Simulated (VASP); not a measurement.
# Fe (Im-3m) in VASP: notebook

Runs on Fe. Level: PBE. Tasks: single point.

All numbers are computed with VASP 6.6.1; they aren't measurements. Logs are shortened: lines on timing, memory, paths and dates and some standing lists are left out, and cuts for length are marked.

### 1 The cell of the first run

It takes space group Im-3m (No. 229, cubic). Conventional cell: a = 2.910 Å, b = 2.910 Å, c = 2.910 Å, α = 90.00°, β = 90.00°, γ = 90.00°. Fe (site symmetry m-3m) has 14 Fe at 2.52 to 2.91 Å within 3.3 Å.

### 2 Single point, PBE, collinear spin, ferromagnetic start

INCAR

```
PREC     = Accurate       # precision mode
ENCUT    = 600            # plane-wave cutoff, eV
EDIFF    = 1E-6           # SCF threshold, eV
ISMEAR   = 0              # smearing method
SIGMA    = 0.1            # smearing width, eV
LREAL    = False          # projectors in reciprocal space
LASPH    = True           # aspherical terms in the spheres
NELM     = 200            # most SCF steps
ALGO     = Normal         # electronic algorithm
ISIF     = 2              # what is computed and relaxed
LWAVE    = False          # write WAVECAR
LCHARG   = True           # write CHGCAR
ISPIN    = 2              # spin polarisation
MAGMOM   = 1.59           # initial moments
LORBIT   = 11             # projections on sites
NUPDOWN  = 1.59           # fixed moment
LMAXMIX  = 4              # l up to which the mixer works
GGA      = PE             # functional
LELF     = True           # ELF
LVHAR    = True         
NBANDS   = 14             # bands
GGA_COMPAT= False
```

KPOINTS

```
Automatic mesh
0
Gamma
  13 13 13
```

POSCAR

```
Fe
1.0
   -1.4550000000      1.4550000000      1.4550000000
    1.4550000000     -1.4550000000      1.4550000000
    1.4550000000      1.4550000000     -1.4550000000
Fe
1
Direct
    0.0000000000      0.0000000000      0.0000000000
```

Potentials or basis: VASP PAW PBE potentials, release 64 (Fe).

The run is started by

```bash
$ cat potpaw_PBE.64/Fe/POTCAR > POTCAR
$ mpirun -np 1 vasp_std > vasp.out
```

OUTCAR:

```text
PREC = Accurate
   ENCUT = 600
   EDIFF = 1E-6
   ISMEAR = 0
   LREAL = False
   LASPH = True
   NELM = 200
   ISIF = 2
   ISPIN = 2
   LORBIT = 11
   NUPDOWN = 1.59
   GGA = PE

 ion  position               nearest neighbor table
   1  0.000  0.000  0.000-

  LATTYP: Found a body centered cubic cell.
 ALAT       =     2.9100000000

  Lattice vectors:

 A1 = (  -1.4550000000,   1.4550000000,   1.4550000000)
 A2 = (   1.4550000000,  -1.4550000000,   1.4550000000)
 A3 = (   1.4550000000,   1.4550000000,  -1.4550000000)

Analysis of symmetry for initial positions (statically):
=====================================================================
 Subroutine PRICEL returns:
 Original cell was already a primitive cell.

 Routine SETGRP: Setting up the symmetry group for a
 body centered cubic supercell.

 Subroutine GETGRP returns: Found 48 space group operations
 (whereof 48 operations were pure point group operations)
 out of a pool of 48 trial point group operations.

The static configuration has the point symmetry O_h .

Analysis of symmetry for dynamics (positions and initial velocities):
=====================================================================
 Subroutine PRICEL returns:
 Original cell was already a primitive cell.

 Routine SETGRP: Setting up the symmetry group for a
 body centered cubic supercell.

 Subroutine GETGRP returns: Found 48 space group operations
 (whereof 48 operations were pure point group operations)
 out of a pool of 48 trial point group operations.

The dynamic configuration has the point symmetry O_h .

Analysis of structural, dynamic, and magnetic symmetry:
=====================================================================
 Subroutine PRICEL returns:
 Original cell was already a primitive cell.

 Routine SETGRP: Setting up the symmetry group for a
 body centered cubic supercell.

 Subroutine GETGRP returns: Found 48 space group operations
 (whereof 48 operations were pure point group operations)
 out of a pool of 48 trial point group operations.

The overall configuration has the point symmetry O_h .

 Subroutine INISYM returns: Found 48 space group operations
 (whereof 48 operations are pure point group operations),
 and found     1 'primitive' translations

----------------------------------------------------------------------------------------

                                     Primitive cell

  volume of cell :      12.3211

  direct lattice vectors                    reciprocal lattice vectors
    -1.455000000  1.455000000  1.455000000     0.000000000  0.343642612  0.343642612
[... 124 lines left out ...]
 Free energy of the ion-electron system (eV)
  ---------------------------------------------------
  ext. energy  EPLUGINS =         0.00000000
  ---------------------------------------------------
  free energy    TOTEN  =        -8.03935828 eV

  energy without entropy =       -8.03287485  energy(sigma->0) =       -8.03611657

 E-fermi :   5.4592     XC(G=0): -12.6847

 val. band max:        5.4374454497   @ k =  -0.3846   0.3846   0.3077
 cond. band min:       4.7408136881   @ k =  -0.3077   0.3846   0.1538
 fundamental gap:     -0.6966317616
 Fermi energy:         4.7314479911

 spin component 1

 k-point     1 :       0.0000    0.0000    0.0000
  band No.  band energies     occupation
      1      -2.8805      1.00000
      2       3.1132      1.00000
      3       3.1132      1.00000
      4       3.1132      1.00000
      5       3.9982      1.00000
      6       3.9982      1.00000
      7      29.2884      0.00000
      8      29.2884      0.00000
      9      29.2884      0.00000
     10      33.8233      0.00000
     11      33.8233      0.00000
     12      35.7752      0.00000
     13      35.7752      0.00000
     14      35.7752      0.00000
[... 379 lines left out ...]
      3       2.6638      1.00000
      4       4.0118      1.00000
      5       4.0978      1.00000
      6       5.2801      0.00000
      7      17.7260      0.00000
      8      21.7428      0.00000
      9      23.2681      0.00000
     10      30.7961      0.00000
     11      34.3371      0.00000
     12      36.6348      0.00000
     13      38.4463      0.00000
     14      41.6447      0.00000

 [... further k-points ...]

 spin component 2

 k-point     1 :       0.0000    0.0000    0.0000
  band No.  band energies     occupation
      1      -2.8630      1.00000
      2       4.3340      1.00000
      3       4.3342      1.00000
      4       4.3342      1.00000
      5       6.3684      0.00000
      6       6.3687      0.00000
      7      28.9476      0.00000
      8      28.9476      0.00000
      9      28.9476      0.00000
     10      33.9704      0.00000
     11      33.9704      0.00000
     12      36.0984      0.00000
     13      36.0985      0.00000
     14      36.0994      0.00000
[... 379 lines left out ...]
      3       3.7514      1.00000
      4       6.1519      0.00000
      5       6.4644      0.00000
      6       6.5415      0.00000
      7      18.1667      0.00000
      8      21.9325      0.00000
      9      23.6700      0.00000
     10      30.6657      0.00000
     11      34.6617      0.00000
     12      36.7406      0.00000
     13      38.5605      0.00000
     14      41.8726      0.00000

 [... further k-points ...]

------------------------ aborting loop because EDIFF is reached ----------------------------------------

  FORCE on cell =-STRESS in cart. coord.  units (eV):
  Direction    XX          YY          ZZ          XY          YZ          ZX
  --------------------------------------------------------------------------------------
  -------------------------------------------------------------------------------------
  Total       -1.7107899     -1.7107899     -1.7107899     -0.0000000      0.0000000     -0.0000000
  in kB     -222.4632496   -222.4632496   -222.4632496     -0.0000000      0.0000000     -0.0000000
  external PRESSURE =    -222.4632496 kB  Pullay stress =       0.0000000 kB

 VOLUME and BASIS-vectors are now :
 -----------------------------------------------------------------------------
  energy-cutoff  :      600.00
  volume of cell :       12.32
      direct lattice vectors                 reciprocal lattice vectors
    -1.455000000  1.455000000  1.455000000     0.000000000  0.343642612  0.343642612
     1.455000000 -1.455000000  1.455000000     0.343642612  0.000000000  0.343642612
     1.455000000  1.455000000 -1.455000000     0.343642612  0.343642612  0.000000000

 POSITION                                       TOTAL-FORCE (eV/Angst)
 -----------------------------------------------------------------------------------
      0.00000      0.00000      0.00000        -0.000000     -0.000000     -0.000000
 -----------------------------------------------------------------------------------
    total drift:                                0.000000     -0.000000      0.000000

  FREE ENERGIE OF THE ION-ELECTRON SYSTEM (eV)
  ---------------------------------------------------
  free  energy   TOTEN  =        -8.0393582848 eV

  energy  without entropy=       -8.0328748537  energy(sigma->0) =       -8.03611657

 total charge

# of ion       s       p       d       tot
------------------------------------------
    1        0.449   0.472   6.188   7.109

 magnetization (x)

# of ion       s       p       d       tot
------------------------------------------
    1       -0.013  -0.064   1.694   1.617
```

OSZICAR:

```text
N       E                     dE             d eps       ncg     rms          rms(c)
DAV:   1     0.248728840191E+02    0.24873E+02   -0.41098E+03  5102   0.745E+02
DAV:   2    -0.813266625180E+01   -0.33006E+02   -0.30841E+02  5094   0.138E+02
DAV:   3    -0.922804661564E+01   -0.10954E+01   -0.10789E+01  5746   0.253E+01
DAV:   4    -0.923207617851E+01   -0.40296E-02   -0.40288E-02  5424   0.138E+00
DAV:   5    -0.923209762014E+01   -0.21442E-04   -0.21441E-04  5814   0.103E-01    0.107E+01
DAV:   6    -0.821599396262E+01    0.10161E+01   -0.13155E+01  5784   0.408E+01    0.531E+00
DAV:   7    -0.805398731564E+01    0.16201E+00   -0.11822E+00  5808   0.116E+01    0.277E+00
DAV:   8    -0.804612691698E+01    0.78604E-02   -0.93621E-03  5620   0.658E-01    0.909E-01
DAV:   9    -0.803986450218E+01    0.62624E-02   -0.69687E-03  6600   0.533E-01    0.242E-01
DAV:  10    -0.803934097454E+01    0.52353E-03   -0.57147E-04  5630   0.188E-01    0.574E-02
DAV:  11    -0.803935760275E+01   -0.16628E-04   -0.18406E-05  5550   0.456E-02    0.393E-02
DAV:  12    -0.803935828482E+01   -0.68207E-06   -0.90458E-07  4208   0.117E-02
   1 F= -.80393583E+01 E0= -.80361166E+01  d E =-.648343E-02  mag=     1.5900
```

stdout:

```text
POSCAR found type information on POSCAR Fe
 POSCAR found :  1 types and       1 ions
 scaLAPACK will be used
 LDA part: xc-table for (Slater+PW92), standard interpolation
 POSCAR, INCAR and KPOINTS ok, starting setup
 FFT: planning ... GRIDC
 FFT: planning ... GRID_SOFT
 FFT: planning ... GRID
 WAVECAR not read
 entering main loop
```

Wall time 30 s (1 thread of Intel Xeon (Emerald Rapids), shared host); peak memory 0.15 GiB.

What came out:

```yaml
Free_energy: -8.0394 eV
Pressure: -22.2 GPa
Net_moment: 1.59 μB per cell
Site_moments: Fe +1.62 μB
Valence_electrons_inside_the_program's_atomic_spheres: Fe 7.11
```

Caveat: the cell stands under tension; the total moment is fixed, so each spin has its own Fermi level and the state may be an excited one.

### 3 Single point, PBE, collinear spin, ferromagnetic start

INCAR

```
SYSTEM = Fe
ALGO = Normal ; EDIFF = 1E-6
ENCUT = 600 ; GGA = PE
GGA_COMPAT = .FALSE. ; ISIF = 2
ISMEAR = 0 ; ISPIN = 2
LASPH = .TRUE. ; LCHARG = .FALSE.
LMAXMIX = 4 ; LORBIT = 11
LREAL = .FALSE. ; LWAVE = .FALSE.
MAGMOM = 4 ; NBANDS = 14
NELM = 200 ; PREC = Accurate
SIGMA = 0.1
```

KPOINTS

```
k-points
0
G
  13 13 13
  0 0 0
```

POSCAR is that of step 2.

Potentials or basis: VASP PAW PBE potentials, release 64 (Fe).

The run is started by

```bash
$ cat potpaw_PBE.64/Fe/POTCAR > POTCAR
$ mpirun -np 1 vasp_std > vasp.out
```

It took 34 s on 1 thread of Intel Xeon 8481C, shared host; peak memory 0.15 GiB.

It converged, with:

```
Free energy                                           : -8.1995 eV
Pressure                                              : -11.7 GPa
Net moment                                            : 2.37 μB per cell
Site moments                                          : Fe +2.38 μB
Valence electrons inside the program's atomic spheres : Fe 7.11
```

Levels at points of the mesh, in eV from the Fermi level:
Spin up:
| k point | band 1 | band 2 | band 3 | band 4 | band 5 | band 6 | band 7 | band 8 | band 9 | band 10 |
| --- | --- | --- | --- | --- | --- | --- | --- | --- | --- | --- |
| (0.00, 0.00, 0.00) | -7.92 | -2.16 | -2.16 | -2.16 | -1.07 | -1.07 | 24.27 | 24.27 | 24.27 | 28.86 |
Spin down:
| k point | band 1 | band 2 | band 3 | band 4 | band 5 | band 6 | band 7 |
| --- | --- | --- | --- | --- | --- | --- | --- |
| (0.00, 0.00, 0.00) | -7.77 | -0.04 | -0.04 | -0.04 | 1.80 | 1.80 | 23.97 |

Caveat: the cell stands under tension.
